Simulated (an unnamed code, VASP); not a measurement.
Si in VASP and in the unnamed code

```
Si
1.0
     0.00000    1.98726    1.75796
     1.98726    0.00000    1.75796
     1.98726    1.98726    0.00000
Si
1
Cartesian
  0.0000 0.0000 0.0000
```

Change from the starting cell: strain +0.040 along x and y, -0.080 along z, atoms carried along.

Alike in both runs: task single point; functional PBEsol; k mesh 22 × 22 × 22; occupations gaussian, width 0.15 eV; no spin polarisation.

|  | VASP | unnamed code |
| --- | --- | --- |
| version | VASP 6.6.1 | unnamed code |
| potentials or method | VASP PAW PBE potentials, release 64 (Si) | scalar-relativistic, plane waves, PAW |
| plane-wave cutoff (eV) | 520 | 420 |
| valence electrons in the cell | 4 | 4 |

```tsv
	VASP	unnamed code	unnamed code less VASP
gap on the k mesh at the Fermi level (eV)	none	none	-
pressure (GPa)	1.7	1.6	-0.15
traceless stress, the component that is largest in VASP (GPa)	-1.54	-1.54	-0.006
```

VASP's potentials were made for PBE, not for PBEsol. A gap of «none» marks a metal or a gap that the smearing closes.
